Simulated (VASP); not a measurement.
# Ag (Fm-3m) in VASP: further runs

Runs on Ag. Level: PBE. Tasks: single point.

Program: VASP 6.6.1. These are calculated values, not measurements. Logs are shortened: lines on timing, memory, paths and dates and some standing lists are left out, and cuts for length are marked.

### Step 1. The cell of the first run

Symmetry: Fm-3m, No. 225, cubic system. The conventional cell has a = 4.159 Å, b = 4.159 Å, c = 4.159 Å, α = 90.00°, β = 90.00°, γ = 90.00°. Within 3.9 Å of Ag (site symmetry m-3m) lie 12 Ag at 2.94 Å.

### Step 2. Single point, PBE (atoms taken out, then relaxed in part)

The input, INCAR:

```
PREC = Accurate
ENCUT = 500
EDIFF = 1E-6
ISMEAR = 0
SIGMA = 0.1
LREAL = False
LASPH = True
NELM = 120
ALGO = Normal
ISIF = 2
LWAVE = False
LCHARG = False
GGA = PE
NBANDS = 12
GGA_COMPAT = False
```

The input, KPOINTS:

```
Automatic mesh
0
Gamma
  4 4 4
```

The input, POSCAR:

```
Ag
1.0
    0.0000000000      2.0794746111      2.0794746111
    2.0794746111      0.0000000000      2.0794746111
    2.0794746111      2.0794746111      0.0000000000
Ag
1
Direct
    0.0000000000      0.0000000000      0.0000000000
```

Potentials or basis: VASP PAW PBE potentials, release 64 (Ag).

The run is started by

```
$ cat potpaw_PBE.64/Ag/POTCAR > POTCAR
$ mpirun -np 1 vasp_std > vasp.out
```

OUTCAR:

```text
PREC = Accurate
   ENCUT = 500
   EDIFF = 1E-6
   ISMEAR = 0
   LREAL = False
   LASPH = True
   NELM = 120
   ISIF = 2
   GGA = PE

 ion  position               nearest neighbor table
   1  0.000  0.000  0.000-

  LATTYP: Found a face centered cubic cell.
 ALAT       =     4.1589492222

  Lattice vectors:

 A1 = (   0.0000000000,   2.0794746111,   2.0794746111)
 A2 = (   2.0794746111,   0.0000000000,   2.0794746111)
 A3 = (   2.0794746111,   2.0794746111,   0.0000000000)

Analysis of symmetry for initial positions (statically):
=====================================================================
 Subroutine PRICEL returns:
 Original cell was already a primitive cell.

 Routine SETGRP: Setting up the symmetry group for a
 face centered cubic supercell.

 Subroutine GETGRP returns: Found 48 space group operations
 (whereof 48 operations were pure point group operations)
 out of a pool of 48 trial point group operations.

The static configuration has the point symmetry O_h .

Analysis of symmetry for dynamics (positions and initial velocities):
=====================================================================
 Subroutine PRICEL returns:
 Original cell was already a primitive cell.

 Routine SETGRP: Setting up the symmetry group for a
 face centered cubic supercell.

 Subroutine GETGRP returns: Found 48 space group operations
 (whereof 48 operations were pure point group operations)
 out of a pool of 48 trial point group operations.

The dynamic configuration has the point symmetry O_h .

 Subroutine INISYM returns: Found 48 space group operations
 (whereof 48 operations are pure point group operations),
 and found     1 'primitive' translations

----------------------------------------------------------------------------------------

                                     Primitive cell

  volume of cell :      17.9842

  direct lattice vectors                    reciprocal lattice vectors
     0.000000000  2.079474611  2.079474611    -0.240445350  0.240445350  0.240445350
     2.079474611  0.000000000  2.079474611     0.240445350 -0.240445350  0.240445350
     2.079474611  2.079474611  0.000000000     0.240445350  0.240445350 -0.240445350

  length of vectors
     2.940821198  2.940821198  2.940821198     0.416463562  0.416463562  0.416463562

  position of ions in fractional coordinates (direct lattice)
     0.000000000  0.000000000  0.000000000

  ion indices of the primitive-cell ions
   primitive index   ion index
                 1           1

----------------------------------------------------------------------------------------

 KPOINTS: Automatic mesh

Automatic generation of k-mesh.
 Grid dimensions read from file:
 generate k-points for:    4    4    4

 Generating k-lattice:

  Cartesian coordinates                     Fractional coordinates (reciprocal lattice)
    -0.060111337  0.060111337  0.060111337     0.250000000  0.000000000  0.000000000
     0.060111337 -0.060111337  0.060111337     0.000000000  0.250000000  0.000000000
     0.060111337  0.060111337 -0.060111337     0.000000000  0.000000000  0.250000000

  Length of vectors
     0.104115891  0.104115891  0.104115891

  Shift w.r.t. Gamma in fractional coordinates (k-lattice)
     0.000000000  0.000000000  0.000000000

 Subroutine IBZKPT returns following result:
 ===========================================

 Found      8 irreducible k-points:

 Following reciprocal coordinates:
            Coordinates               Weight
  0.000000  0.000000  0.000000      1.000000
  0.250000  0.000000  0.000000      8.000000
  0.500000  0.000000  0.000000      4.000000
  0.250000  0.250000  0.000000      6.000000
  0.500000  0.250000  0.000000     24.000000
 -0.250000  0.250000  0.000000     12.000000
  0.500000  0.500000  0.000000      3.000000
 -0.250000  0.500000  0.250000      6.000000
   k-points           NKPTS =      8   k-points in BZ     NKDIM =      8   number of bands    NBANDS=     12
   number of dos      NEDOS =    301   number of ions     NIONS =      1
   total plane-waves  NPLWV =  13824
   dimension x,y,z NGX =    24 NGY =   24 NGZ =   24
   dimension x,y,z NGXF=    48 NGYF=   48 NGZF=   48
   ions per type =               1
   NGX,Y,Z   is equivalent  to a cutoff of  13.57, 13.57, 13.57 a.u.
   NGXF,Y,Z  is equivalent  to a cutoff of  27.13, 27.13, 27.13 a.u.
 SYSTEM =  unknown system
   PREC   = accura    normal or accurate (medium, high low for compatibility)
   ISTART =      0    job   : 0-new  1-cont  2-samecut
   ICHARG =      2    charge: 1-file 2-atom 10-const
   ISPIN  =      1    spin polarized calculation?
   LNONCOLLINEAR =      F non collinear calculations
   LSORBIT =      F    spin-orbit coupling
   LASPH  =      T    aspherical Exc in radial PAW
   ENCUT  =  500.0 eV  36.75 Ry    6.06 a.u.   5.36  5.36  5.36*2*pi/ulx,y,z
   NELM   =    120;   NELMIN=  2; NELMDL= -5     # of ELM steps
   EDIFF  = 0.1E-05   stopping-criterion for ELM
   LREAL  =      F    real-space projection
   EDIFFG = 0.1E-04   stopping-criterion for IOM
   NSW    =      0    number of steps for IOM
   IBRION =     -1    ionic relax: 0-MD 1-quasi-New 2-CG
   NFREE  =      0    steps in history (QN), initial steepest desc. (CG)
   ISIF   =      2    stress and relaxation
   ISYM   =      2    0-nonsym 1-usesym 2-fastsym
   POTIM  = 0.5000    time-step for ionic-motion
   TEBEG  =    0.0;   TEEND  =   0.0 temperature during run
   PSTRESS=    0.0 pullay stress
   NELECT =      11.0000    total number of electrons
   NUPDOWN=      -1.0000    fix difference up-down
   EMIN   =  10.00;   EMAX   =-10.00  energy-range for DOS
   EFERMI =   0.00;   METHOD = LEGACY
   ISMEAR =     0;   SIGMA  =   0.10  broadening in eV -4-tet -1-fermi 0-gaus
   EFERMI_NEDOS =   21; number of points for ismear=-14 and -15
   IALGO  =     38    algorithm
   IMIX   =      4    mixing-type and parameters
     AMIX     =   0.40;   BMIX     =  1.00
     AMIX_MAG =   1.60;   BMIX_MAG =  1.00
  volume/ion in A,a.u.               =      17.98       121.36
  Fermi-wavevector in a.u.,A,eV,Ry     =   1.389661  2.626078 26.274984  1.931157
  Thomas-Fermi vector in A             =   2.513670
   LORBIT       =      0    0 simple, 1 ext, 2 COOP (PROOUT), +10 PAW based schemes
   GGA     = PE    functional components
   LHFCALC =     F    Hartree Fock is set to
   AEXX    =    0.0000 exact exchange contribution
   IVDW    =     0    specifies the selected vdW correction
   LEPSILON=     F    determine dielectric tensor
   LRPA    =     F    only Hartree local field effects (RPA)
 non-spin polarized calculation
 Gauss-broadening in eV      SIGMA  =   0.10
  energy-cutoff  :      500.00
  volume of cell :       17.98
 maximum number of plane-waves:       465
 NGX is ok and might be reduce to    24
   NGX = 11   NGY = 11   NGZ = 11

 number of electron      11.0000000 magnetization

 Free energy of the ion-electron system (eV)
  ---------------------------------------------------
  ext. energy  EPLUGINS =         0.00000000
  ---------------------------------------------------
  free energy    TOTEN  =        -2.54168693 eV

  energy without entropy =       -2.53696298  energy(sigma->0) =       -2.53932495

 E-fermi :   8.5339     XC(G=0): -11.9011

 val. band max:        7.4515318016   @ k =   0.5000   0.0000   0.0000
 cond. band min:       8.6563741609   @ k =   0.5000   0.2500   0.0000
 fundamental gap:      1.2048423593
 Fermi energy:         8.5339269971

 k-point     1 :       0.0000    0.0000    0.0000
  band No.  band energies     occupation
      1       0.3222      2.00000
      2       3.0683      2.00000
      3       3.0683      2.00000
      4       3.0683      2.00000
      5       4.0095      2.00000
      6       4.0095      2.00000
      7      23.6079      0.00000
      8      26.8699      0.00000
      9      26.8699      0.00000
     10      26.8699      0.00000
     11      31.5441      0.00000
     12      32.3604      0.00000

 k-point     2 :       0.2500    0.0000    0.0000
  band No.  band energies     occupation
      1       1.6349      2.00000
      2       3.2527      2.00000
      3       3.2527      2.00000
      4       3.3348      2.00000
      5       4.1247      2.00000
      6       4.1247      2.00000
      7      18.4451      0.00000
      8      24.1170      0.00000
      9      26.6731      0.00000
     10      26.6731      0.00000
     11      30.0383      0.00000
     12      30.4340      0.00000

 k-point     3 :       0.5000    0.0000    0.0000
  band No.  band energies     occupation
      1       1.6214      2.00000
      2       3.0518      2.00000
      3       3.0518      2.00000
      4       4.7314      2.00000
      5       4.7314      2.00000
      6       7.4515      2.00000
      7      11.0159      0.00000
      8      22.8325      0.00000
      9      25.0279      0.00000
     10      25.0279      0.00000
     11      29.8075      0.00000
     12      29.8075      0.00000

 k-point     4 :       0.2500    0.2500    0.0000
  band No.  band energies     occupation
      1       2.0243      2.00000
      2       2.3497      2.00000
      3       3.8645      2.00000
      4       3.8645      2.00000
      5       4.0426      2.00000
      6       4.3469      2.00000
      7      21.8806      0.00000
      8      21.8806      0.00000
      9      22.9227      0.00000
     10      23.9705      0.00000
     11      25.2945      0.00000
     12      34.3862      0.00000

 k-point     5 :       0.5000    0.2500    0.0000
  band No.  band energies     occupation
      1       2.0541      2.00000
      2       2.5784      2.00000
      3       3.5276      2.00000
      4       3.8333      2.00000
      5       4.7830      2.00000
      6       8.6564      0.08333
      7      13.5639      0.00000
      8      18.4954      0.00000
      9      20.8985      0.00000
     10      23.8767      0.00000
     11      31.2059      0.00000
     12      33.6331      0.00000

 k-point     6 :      -0.2500    0.2500    0.0000
  band No.  band energies     occupation
      1       2.5776      2.00000
      2       2.7782      2.00000
      3       3.1650      2.00000
      4       3.6707      2.00000
      5       4.0198      2.00000
      6       7.1128      2.00000
      7      16.6407      0.00000
      8      16.6896      0.00000
      9      24.4896      0.00000
     10      24.8856      0.00000
     11      30.0656      0.00000
     12      32.5789      0.00000

 k-point     7 :       0.5000    0.5000    0.0000
  band No.  band energies     occupation
      1       1.5899      2.00000
      2       1.7074      2.00000
      3       4.7028      2.00000
      4       4.9189      2.00000
      5       4.9189      2.00000
      6       9.3631      0.00000
      7      14.0361      0.00000
      8      18.1025      0.00000
      9      18.1025      0.00000
     10      24.2612      0.00000
     11      24.2696      0.00000
     12      36.7613      0.00000

 k-point     8 :      -0.2500    0.5000    0.2500
  band No.  band energies     occupation
      1       2.2814      2.00000
      2       2.8326      2.00000
      3       2.8326      2.00000
      4       4.0244      2.00000
      5       4.9198      2.00000
      6      13.4619      0.00000
      7      13.4619      0.00000
      8      14.3294      0.00000
      9      15.5988      0.00000
     10      29.9248      0.00000
     11      29.9248      0.00000
     12      31.3661      0.00000

------------------------ aborting loop because EDIFF is reached ----------------------------------------

  FORCE on cell =-STRESS in cart. coord.  units (eV):
  Direction    XX          YY          ZZ          XY          YZ          ZX
  --------------------------------------------------------------------------------------
  -------------------------------------------------------------------------------------
  Total       -0.0124010     -0.0124010     -0.0124010      0.0000000      0.0000000     -0.0000000
  in kB       -1.1047843     -1.1047843     -1.1047843      0.0000000      0.0000000     -0.0000000
  external PRESSURE =      -1.1047843 kB  Pullay stress =       0.0000000 kB

 VOLUME and BASIS-vectors are now :
 -----------------------------------------------------------------------------
  energy-cutoff  :      500.00
  volume of cell :       17.98
      direct lattice vectors                 reciprocal lattice vectors
     0.000000000  2.079474611  2.079474611    -0.240445350  0.240445350  0.240445350
     2.079474611  0.000000000  2.079474611     0.240445350 -0.240445350  0.240445350
     2.079474611  2.079474611  0.000000000     0.240445350  0.240445350 -0.240445350

 POSITION                                       TOTAL-FORCE (eV/Angst)
 -----------------------------------------------------------------------------------
      0.00000      0.00000      0.00000         0.000000      0.000000      0.000000
 -----------------------------------------------------------------------------------
    total drift:                                0.000000      0.000000      0.000000

  FREE ENERGIE OF THE ION-ELECTRON SYSTEM (eV)
  ---------------------------------------------------
  free  energy   TOTEN  =        -2.5416869290 eV

  energy  without entropy=       -2.5369629796  energy(sigma->0) =       -2.53932495
```

Run time: 4.3 s. Hardware: 1 thread of Intel Xeon 8259CL, shared host; peak memory 0.14 GiB.

Results:

* Free energy: -2.5417 eV
* Pressure: -0.1 GPa
* Band gap on the k mesh: zero (an odd number of electrons rules out a gap without spin polarisation)

Levels at points of the mesh, in eV from the Fermi level:
```
           k point  band 3  band 4  band 5  band 6  band 7  band 8  band 9  band 10
(0.00, 0.00, 0.00)   -5.47   -5.47   -4.52   -4.52   15.07   18.34   18.34    18.34
(0.50, 0.00, 0.00)   -5.48   -3.80   -3.80   -1.08    2.48   14.30   16.49    16.49
(0.50, 0.50, 0.00)   -3.83   -3.62   -3.62    0.83    5.50    9.57    9.57    15.73
```

Caveat: the k points lie up to 0.65 Å⁻¹ apart, too coarse for converged energies and pressures of a metal; the cell differs from its parent crystal (atoms taken out, then relaxed in part).

### Step 3. Single point, PBE (atoms taken out)

The input, INCAR:

```
SYSTEM = Ag
PREC = Accurate
ENCUT = 500
EDIFF = 1E-6
ISMEAR = 0
SIGMA = 0.1
LREAL = .False.
LASPH = .True.
NELM = 120
ALGO = Normal
ISIF = 2
LWAVE = .False.
LCHARG = .False.
GGA = PE
NBANDS = 12
GGA_COMPAT = .False.
```

The input, KPOINTS:

```
regular mesh
0
Gamma
  4 4 4
  0 0 0
```

The input, POSCAR:

```
Ag
1.0
    0.0000000000      3.7858129126      3.7858129126
    3.7858129126      0.0000000000      3.7858129126
    3.7858129126      3.7858129126      0.0000000000
Ag
1
Direct
    0.0000000000      0.0000000000      0.0000000000
```

Potentials or basis: VASP PAW PBE potentials, release 64 (Ag).

The run is started by

```
$ cat potpaw_PBE.64/Ag/POTCAR > POTCAR
$ mpirun -np 1 vasp_std > vasp.out
```

Wall time 17 s (1 thread of Intel Xeon 8259CL, shared host); peak memory 0.22 GiB.

Results (log left out):

- Free energy: -0.3178 eV
- Pressure: -0.8 GPa
- Band gap on the k mesh: zero (an odd number of electrons rules out a gap without spin polarisation)

Levels at points of the mesh, in eV from the Fermi level:
| k point | band 2 | band 3 | band 4 | band 5 | band 6 | band 7 | band 8 | band 9 | band 10 | band 11 |
| --- | --- | --- | --- | --- | --- | --- | --- | --- | --- | --- |
| (0.00, 0.00, 0.00) | -3.20 | -3.20 | -3.18 | -3.18 | -1.09 | 6.13 | 6.13 | 6.13 | 7.12 | 9.01 |
| (0.50, 0.00, 0.00) | -3.19 | -3.19 | -3.16 | -3.16 | -0.04 | 2.29 | 5.63 | 5.63 | 7.09 | 8.52 |
| (0.50, 0.50, 0.00) | -3.21 | -3.16 | -3.16 | -3.16 | 0.33 | 2.64 | 4.56 | 4.56 | 5.91 | 6.62 |

Caveat: the cell differs from its parent crystal (atoms taken out); the nearest neighbours stand farther apart than a usual bond.

The gap in the log of VASP goes by the Fermi energy; the results here count the filled bands.